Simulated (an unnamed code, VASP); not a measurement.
## Si2Mo in VASP and in the unnamed code

The input INCAR:

```
SYSTEM = Si2Mo
PREC     = Accurate       ! precision mode
ENCUT    = 520            ! plane-wave cutoff, eV
EDIFF    = 1E-6           ! SCF threshold, eV
ISMEAR   = -1             ! smearing method
SIGMA    = 0.02           ! smearing width, eV
LREAL    = .False.        ! projectors in reciprocal space
LASPH    = .True.         ! aspherical terms in the spheres
NELM     = 150            ! most SCF steps
ALGO     = Normal         ! electronic algorithm
ISIF     = 2              ! what is computed and relaxed
LWAVE    = .False.        ! write WAVECAR
LCHARG   = .False.        ! write CHGCAR
LNONCOLLINEAR= .True.         ! non-collinear magnetism
MAGMOM   = 0 0 0 0 0 0 0 0 0 0 0 0 0 0 0 0 0 0 0 0 0 0 0 0 0 0 0 ! initial moments
LORBIT   = 11             ! projections on sites
LSORBIT  = .True.         ! spin-orbit coupling
GGA_COMPAT= .False.      
LORBMOM  = .True.       
LMAXMIX  = 4              ! l up to which the mixer works
GGA      = PE             ! functional
NBANDS   = 85             ! bands
```

KPOINTS

```
Automatic mesh
0
Gamma
  6 6 4
  0 0 0
```

File POSCAR:

```
Si2Mo
1.0
    4.5840216855      0.0000000000      0.0000000000
   -2.2920108427      3.9698792311      0.0000000000
    0.0000000000      0.0000000000      6.5770742344
Si Mo
6 3
Direct
    0.1638644045      0.8361355955      0.8333333333
    0.3277288090      0.1638644045      0.1666666667
    0.8361355955      0.6722711910      0.5000000000
    0.8361355955      0.1638644045      0.8333333333
    0.6722711910      0.8361355955      0.1666666667
    0.1638644045      0.3277288090      0.5000000000
    0.5000000000      0.0000000000      0.5000000000
    0.0000000000      0.5000000000      0.1666666667
    0.5000000000      0.5000000000      0.8333333333
```

Input for the unnamed code:

```yaml
crystal:
  lattice:
    - [4.5840216855, 0.0, 0.0]
    - [-2.2920108427, 3.9698792311, 0.0]
    - [0.0, 0.0, 6.5770742344]
  atoms:
    - { symbol: Si, position: [0.1638644045, 0.8361355955, 0.8333333333] }
    - { symbol: Si, position: [0.327728809, 0.1638644045, 0.1666666667] }
    - { symbol: Si, position: [0.8361355955, 0.672271191, 0.5] }
    - { symbol: Si, position: [0.8361355955, 0.1638644045, 0.8333333333] }
    - { symbol: Si, position: [0.672271191, 0.8361355955, 0.1666666667] }
    - { symbol: Si, position: [0.1638644045, 0.327728809, 0.5] }
    - { symbol: Mo, position: [0.5, 0.0, 0.5] }
    - { symbol: Mo, position: [0.0, 0.5, 0.1666666667] }
    - { symbol: Mo, position: [0.5, 0.5, 0.8333333333] }
kpoints:
  mp_grid: { grid: [6, 6, 4] }
  band_path:
    path:
      - [0.0, 0.0, 0.0]
      - [0.5, 0.0, 0.0]
      - [0.3333333333, 0.3333333333, 0.0]
      - [0.0, 0.0, 0.5]
      - [0.5, 0.0, 0.5]
      - [0.3333333333, 0.3333333333, 0.5]
      - [0.0, 0.5, 0.5]
      - [0.0, 0.5, 0.0]
    npoints: 1
hamiltonian:
  xc: pbe
scf:
  occupations: { method: fermi_dirac, width: 0.02 }
  n_extra_bands: 12
magnetization:
  noncollinear: true
  spin_orbit: true
output:
  forces: true
  stress: true
  eigenvalues: true
```

Alike in both runs: task single point; functional PBE; k mesh 6 × 6 × 4; occupations fermi-dirac, width 0.02 eV; non-collinear spin, spin-orbit coupling.

```csv
,VASP,unnamed code
version,VASP 6.6.1,unnamed code
potentials or method,"VASP PAW PBE potentials, release 64 (Si, Mo_sv)","plane waves, PAW"
plane-wave cutoff (eV),520,420
valence electrons in the cell,66,66
```

VASP gave:

* pressure (GPa): 3.9
* traceless stress, the component that is largest in VASP (GPa): -0.06
* rms of the force components (eV/Å): 0.003

Question: Estimate the unnamed code's values.

Answer: Pressure (GPa): 3.8; traceless stress, the component that is largest in VASP (GPa): -0.04; rms of the force components (eV/Å): 0.005.

Atom by atom the forces differ by 0.002 eV/Å (rms over components). The functional is the same, so the differences come from potentials, cutoffs and numerics.

Cost of the runs:

|  | VASP | unnamed code |
| --- | --- | --- |
| wall time | not given | 23 s |
| run on | 1 core | 4 threads |
| processor | virtual AMD Turin | Arm Neoverse V2 |
| launch command | `mpirun -np 1 vasp_ncl > vasp.out` | `dft run input.yaml --threads 4 --pin off --max-ram 7372MiB --backend cpu --events-out ev --progress --plain --runs-dir out` |

Each time is that of a single run on a shared host, so it is rough. A time includes anything else that the run computed. The unnamed code was a development build.
